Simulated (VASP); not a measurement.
# Ga4SbAs3 (Cm) in VASP: further runs

The runs below take Ga4SbAs3 through single point, with PBE.

Program: VASP 6.6.1. These are calculated values, not measurements. Logs are shortened: lines on timing, memory, paths and dates and some standing lists are left out, and cuts for length are marked.

## (1) The cell of the first run

It takes space group Cm (No. 8, monoclinic). Conventional cell: a = 15.191 Å, b = 4.082 Å, c = 7.059 Å, α = 90.00°, β = 117.64°, γ = 90.00°. As (site symmetry m) has 4 Ga at 2.47 to 2.51 Å within 3.3 Å. As (site symmetry m) has 4 Ga at 2.44 to 2.51 Å within 3.2 Å. As (site symmetry m) has 4 Ga at 2.46 to 2.50 Å within 3.3 Å. Ga (site symmetry m) has 3 As at 2.47 Å and 1 Sb at 2.60 Å within 3.3 Å. Within 3.3 Å of Ga (site symmetry m) lie 4 As at 2.50 to 2.51 Å. Ga (site symmetry m) has 2 As at 2.44 to 2.46 Å and 2 Sb at 2.57 Å within 3.2 Å. Ga (site symmetry m) has 3 As at 2.47 to 2.48 Å and 1 Sb at 2.61 Å within 3.3 Å. Within 3.4 Å of Sb (site symmetry m) lie 4 Ga at 2.57 to 2.61 Å.

## (2) Single point, PBE

File INCAR:

```
PREC = Accurate
ENCUT = 520
EDIFF = 1E-6
ISMEAR = -1
SIGMA = 0.02
LREAL = False
LASPH = True
NELM = 80
ALGO = Normal
ISIF = 2
LWAVE = False
LCHARG = False
GGA = PE
NBANDS = 46
```

File KPOINTS:

```
regular mesh
0
Gamma
  6 6 4
```

File POSCAR:

```
Ga4SbAs3
1.0
    7.5953355596     -2.0409714500      0.0357738862
    7.5953355596      2.0409714500      0.0357738862
   -3.3048896347      0.0000000000      6.2380523106
As Ga Sb
3 4 1
Direct
    1.0039261151      1.0039261151      0.6713300288
    0.7499986011      0.7499986011      0.0851842566
    0.4966650865      0.4966650865      0.1640095387
    0.1874274209      0.1874274209      0.8650738821
    0.9366659141      0.9366659141      0.2728180103
    0.6796510609      0.6796510609      0.3340589585
    0.4448773242      0.4448773242      0.7763900160
    0.2507884770      0.2507884770      0.5811353089
```

Potentials or basis: VASP PAW PBE potentials, release 64 (As, Ga_d, Sb).

Run with:

```
cat potpaw_PBE.64/As/POTCAR potpaw_PBE.64/Ga_d/POTCAR potpaw_PBE.64/Sb/POTCAR > POTCAR
mpirun -np 1 vasp_std > vasp.out
```

OUTCAR:

```text
PREC = Accurate
   ENCUT = 520
   EDIFF = 1E-6
   ISMEAR = -1
   LREAL = False
   LASPH = True
   NELM = 80
   ISIF = 2
   GGA = PE

 ion  position               nearest neighbor table
   1  0.004  0.004  0.671-   4 2.47   7 2.48   7 2.48   5 2.51
   2  0.750  0.750  0.085-   6 2.44   4 2.47   4 2.47   5 2.51
   3  0.497  0.497  0.164-   6 2.46   7 2.47   5 2.50   5 2.50
   4  0.187  0.187  0.865-   1 2.47   2 2.47   2 2.47   8 2.60
   5  0.937  0.937  0.273-   3 2.50   3 2.50   1 2.51   2 2.51
   6  0.680  0.680  0.334-   2 2.44   3 2.46   8 2.57   8 2.57
   7  0.445  0.445  0.776-   3 2.47   1 2.48   1 2.48   8 2.61
   8  0.251  0.251  0.581-   6 2.57   6 2.57   4 2.60   7 2.61

  LATTYP: Found a base centered monoclinic cell.
 ALAT       =    15.1908396126
 B/A-ratio  =     0.2687108155
 C/A-ratio  =     0.4647164362
 COS(beta)  =    -0.4639851765

  Lattice vectors:

 A1 = (   7.5953355596,  -2.0409714500,   0.0357738862)
 A2 = (   7.5953355596,   2.0409714500,   0.0357738862)
 A3 = (  -3.3048896347,   0.0000000000,   6.2380523106)

Analysis of symmetry for initial positions (statically):
=====================================================================
 Subroutine PRICEL returns:
 Original cell was already a primitive cell.

 Routine SETGRP: Setting up the symmetry group for a
 base centered monoclinic supercell.

 Subroutine GETGRP returns: Found  2 space group operations
 (whereof  2 operations were pure point group operations)
 out of a pool of  4 trial point group operations.

The static configuration has the point symmetry C_1h.

Analysis of symmetry for dynamics (positions and initial velocities):
=====================================================================
 Subroutine PRICEL returns:
 Original cell was already a primitive cell.

 Routine SETGRP: Setting up the symmetry group for a
 base centered monoclinic supercell.

 Subroutine GETGRP returns: Found  2 space group operations
 (whereof  2 operations were pure point group operations)
 out of a pool of  4 trial point group operations.

The dynamic configuration has the point symmetry C_1h.

 Subroutine INISYM returns: Found  2 space group operations
 (whereof  2 operations are pure point group operations),
 and found     1 'primitive' translations

----------------------------------------------------------------------------------------

                                     Primitive cell

  volume of cell :     193.8855

  direct lattice vectors                    reciprocal lattice vectors
     7.595335560 -2.040971450  0.035773886     0.065666018 -0.244981379  0.034789536
     7.595335560  2.040971450  0.035773886     0.065666018  0.244981379  0.034789536
    -3.304889635  0.000000000  6.238052311    -0.000753161  0.000000000  0.159907426

  length of vectors
     7.864856419  7.864856419  7.059432847     0.256004324  0.256004324  0.159909199

  position of ions in fractional coordinates (direct lattice)
     0.003926115  0.003926115  0.671330029
     0.749998601  0.749998601  0.085184257
     0.496665087  0.496665087  0.164009539
     0.187427421  0.187427421  0.865073882
     0.936665914  0.936665914  0.272818010
     0.679651061  0.679651061  0.334058959
     0.444877324  0.444877324  0.776390016
     0.250788477  0.250788477  0.581135309

  ion indices of the primitive-cell ions
   primitive index   ion index
                 1           1
                 2           2
                 3           3
                 4           4
                 5           5
                 6           6
                 7           7
                 8           8

----------------------------------------------------------------------------------------

 KPOINTS: regular mesh

Automatic generation of k-mesh.
 Grid dimensions read from file:
 generate k-points for:    6    6    4

 Generating k-lattice:

  Cartesian coordinates                     Fractional coordinates (reciprocal lattice)
     0.010944336 -0.040830230  0.005798256     0.166666667 -0.000000000  0.000000000
     0.010944336  0.040830230  0.005798256    -0.000000000  0.166666667  0.000000000
    -0.000188290  0.000000000  0.039976856     0.000000000  0.000000000  0.250000000

  Length of vectors
     0.042667387  0.042667387  0.039977300

  Shift w.r.t. Gamma in fractional coordinates (k-lattice)
     0.000000000  0.000000000  0.000000000

 Subroutine IBZKPT returns following result:
 ===========================================

 Found     47 irreducible k-points:

 Following reciprocal coordinates:
            Coordinates               Weight
  0.000000  0.000000  0.000000      1.000000
  0.166667  0.000000  0.000000      4.000000
  0.333333  0.000000  0.000000      4.000000
  0.500000  0.000000  0.000000      2.000000
  0.166667  0.166667  0.000000      2.000000
  0.333333  0.166667  0.000000      4.000000
[... 16 lines left out ...]
 -0.333333  0.166667  0.250000      4.000000
 -0.166667  0.166667  0.250000      4.000000
 [... further k-points ...]
   k-points           NKPTS =     47   k-points in BZ     NKDIM =     47   number of bands    NBANDS=     46
   number of dos      NEDOS =    301   number of ions     NIONS =      8
   total plane-waves  NPLWV = 194400
   dimension x,y,z NGX =    60 NGY =   60 NGZ =   54
   dimension x,y,z NGXF=   120 NGYF=  120 NGZF=  108
   ions per type =               3   4   1
   NGX,Y,Z   is equivalent  to a cutoff of  12.68, 12.68, 12.72 a.u.
   NGXF,Y,Z  is equivalent  to a cutoff of  25.37, 25.37, 25.43 a.u.
 SYSTEM =  unknown system
   PREC   = accura    normal or accurate (medium, high low for compatibility)
   ISTART =      0    job   : 0-new  1-cont  2-samecut
   ICHARG =      2    charge: 1-file 2-atom 10-const
   ISPIN  =      1    spin polarized calculation?
   LNONCOLLINEAR =      F non collinear calculations
   LSORBIT =      F    spin-orbit coupling
   LASPH  =      T    aspherical Exc in radial PAW
   ENCUT  =  520.0 eV  38.22 Ry    6.18 a.u.  14.62 14.62 13.13*2*pi/ulx,y,z
   NELM   =     80;   NELMIN=  2; NELMDL= -5     # of ELM steps
   EDIFF  = 0.1E-05   stopping-criterion for ELM
   LREAL  =      F    real-space projection
   EDIFFG = 0.1E-04   stopping-criterion for IOM
   NSW    =      0    number of steps for IOM
   IBRION =     -1    ionic relax: 0-MD 1-quasi-New 2-CG
   NFREE  =      0    steps in history (QN), initial steepest desc. (CG)
   ISIF   =      2    stress and relaxation
   ISYM   =      2    0-nonsym 1-usesym 2-fastsym
   POTIM  = 0.5000    time-step for ionic-motion
   TEBEG  =    0.0;   TEEND  =   0.0 temperature during run
   PSTRESS=    0.0 pullay stress
   NELECT =      72.0000    total number of electrons
   NUPDOWN=      -1.0000    fix difference up-down
   EMIN   =  10.00;   EMAX   =-10.00  energy-range for DOS
   EFERMI =   0.00;   METHOD = LEGACY
   ISMEAR =    -1;   SIGMA  =   0.02  broadening in eV -4-tet -1-fermi 0-gaus
   EFERMI_NEDOS =   21; number of points for ismear=-14 and -15
   IALGO  =     38    algorithm
   IMIX   =      4    mixing-type and parameters
     AMIX     =   0.40;   BMIX     =  1.00
     AMIX_MAG =   1.60;   BMIX_MAG =  1.00
  volume/ion in A,a.u.               =      24.24       163.55
  Fermi-wavevector in a.u.,A,eV,Ry     =   1.176713  2.223665 18.839357  1.384654
  Thomas-Fermi vector in A             =   2.313072
   LORBIT       =      0    0 simple, 1 ext, 2 COOP (PROOUT), +10 PAW based schemes
   GGA     = PE    functional components
   LHFCALC =     F    Hartree Fock is set to
   AEXX    =    0.0000 exact exchange contribution
   IVDW    =     0    specifies the selected vdW correction
   LEPSILON=     F    determine dielectric tensor
   LRPA    =     F    only Hartree local field effects (RPA)
 non-spin polarized calculation
  energy-cutoff  :      520.00
  volume of cell :      193.89
 maximum number of plane-waves:      5257
 NGX is ok and might be reduce to    60
   NGX = 29   NGY = 29   NGZ = 27

 number of electron      72.0000008 magnetization

 Free energy of the ion-electron system (eV)
  ---------------------------------------------------
  ext. energy  EPLUGINS =         0.00000000
  ---------------------------------------------------
  free energy    TOTEN  =       -31.81862927 eV

  energy without entropy =      -31.81830662  energy(sigma->0) =      -31.81846795

 E-fermi :   4.3658     XC(G=0):  -9.4167

 val. band max:        4.3241159172   @ k =   0.0000   0.0000   0.0000
 cond. band min:       4.3951560710   @ k =   0.0000   0.0000   0.0000
 fundamental gap:      0.0710401538
 Fermi energy:         4.3657896136

 k-point     1 :       0.0000    0.0000    0.0000
  band No.  band energies     occupation
      1     -10.8769      2.00000
      2     -10.8536      2.00000
      3     -10.8172      2.00000
      4     -10.7792      2.00000
      5     -10.7695      2.00000
      6     -10.7686      2.00000
[... 38 lines left out ...]
     45       7.8551      0.00000
     46       9.3409      0.00000

 k-point     2 :       0.1667    0.0000    0.0000
  band No.  band energies     occupation
      1     -10.8752      2.00000
      2     -10.8542      2.00000
      3     -10.8248      2.00000
      4     -10.7767      2.00000
      5     -10.7718      2.00000
      6     -10.7665      2.00000
[... 38 lines left out ...]
     45       8.4835      0.00000
     46       8.8876      0.00000

 k-point     3 :       0.3333    0.0000    0.0000
  band No.  band energies     occupation
      1     -10.8769      2.00000
      2     -10.8562      2.00000
      3     -10.8348      2.00000
      4     -10.7757      2.00000
      5     -10.7718      2.00000
      6     -10.7672      2.00000
[... 1018 lines left out ...]
     45       9.4064      0.00000
     46       9.6962      0.00000

 k-point    24 :      -0.1667    0.1667    0.2500
  band No.  band energies     occupation
      1     -10.8777      2.00000
      2     -10.8573      2.00000
      3     -10.8350      2.00000
      4     -10.7765      2.00000
      5     -10.7728      2.00000
      6     -10.7668      2.00000
[... 38 lines left out ...]
     45       8.9876      0.00000
     46       9.1938      0.00000

 [... further k-points ...]

------------------------ aborting loop because EDIFF is reached ----------------------------------------

  FORCE on cell =-STRESS in cart. coord.  units (eV):
  Direction    XX          YY          ZZ          XY          YZ          ZX
  --------------------------------------------------------------------------------------
  -------------------------------------------------------------------------------------
  Total        3.2014804      3.2420572      3.2417223      0.0000000      0.0000000     -0.0184261
  in kB       26.4555117     26.7908193     26.7880523      0.0000000      0.0000000     -0.1522646
  external PRESSURE =      26.6781278 kB  Pullay stress =       0.0000000 kB

 VOLUME and BASIS-vectors are now :
 -----------------------------------------------------------------------------
  energy-cutoff  :      520.00
  volume of cell :      193.89
      direct lattice vectors                 reciprocal lattice vectors
     7.595335560 -2.040971450  0.035773886     0.065666018 -0.244981379  0.034789536
     7.595335560  2.040971450  0.035773886     0.065666018  0.244981379  0.034789536
    -3.304889635  0.000000000  6.238052311    -0.000753161  0.000000000  0.159907426

 POSITION                                       TOTAL-FORCE (eV/Angst)
 -----------------------------------------------------------------------------------
     -2.15903      0.00000      4.18807        -0.006269      0.000000     -0.027036
     11.11146      0.00000      0.58504         0.038150      0.000000      0.005770
      7.00264      0.00000      1.05864        -0.036182      0.000000     -0.000526
     -0.01183      0.00000      5.40979        -0.004677      0.000000      0.005087
     13.32695      0.00000      1.76887        -0.001202      0.000000      0.014528
      9.22033      0.00000      2.13250        -0.024646      0.000000     -0.036670
      4.19210      0.00000      4.87499         0.017693      0.000000      0.003292
      1.88906      0.00000      3.64310         0.017132      0.000000      0.035554
 -----------------------------------------------------------------------------------
    total drift:                                0.000913     -0.000000      0.000532

  FREE ENERGIE OF THE ION-ELECTRON SYSTEM (eV)
  ---------------------------------------------------
  free  energy   TOTEN  =       -31.8186292737 eV

  energy  without entropy=      -31.8183066164  energy(sigma->0) =      -31.81846795
```

Wall time 7.7 min (1 thread of Intel Xeon 6975P-C (Granite Rapids), shared host); peak memory 0.67 GiB.

Results:

* Free energy: -31.8186 eV
* Pressure: 2.7 GPa
* Largest force: 0.044 eV/Å
* Band gap on the k mesh: 0.07 eV, direct

Forces on the atoms (eV/Å):
```
As  -0.006  0.000 -0.027
As   0.038  0.000  0.006
As  -0.036  0.000 -0.001
Ga  -0.005  0.000  0.005
Ga  -0.001  0.000  0.015
Ga  -0.025  0.000 -0.037
Ga   0.018  0.000  0.003
Sb   0.017  0.000  0.036
```

Levels at points of the mesh, in eV from the valence-band top:
| k point | band 34 | band 35 | band 36 | band 37 | band 38 | band 39 |
| --- | --- | --- | --- | --- | --- | --- |
| (0.00, 0.00, 0.00) | -0.27 | -0.13 | 0.00 | 0.07 | 0.50 | 0.97 |
| (0.50, 0.00, 0.00) | -2.66 | -1.97 | -1.65 | 2.02 | 2.23 | 2.99 |
| (0.50, 0.50, 0.00) | -1.05 | -0.52 | -0.32 | 0.80 | 0.93 | 1.46 |
| (0.00, 0.00, 0.50) | -1.30 | -1.07 | -0.63 | 1.03 | 1.11 | 1.99 |
| (0.50, 0.00, 0.50) | -2.10 | -1.95 | -1.23 | 0.92 | 1.06 | 1.12 |
| (0.50, 0.50, 0.50) | -1.29 | -1.11 | -0.63 | 0.99 | 1.57 | 1.92 |

Caveat: spin-orbit coupling is left out, which moves the levels of the heavy elements.

(Continued in part 2 of 2.)
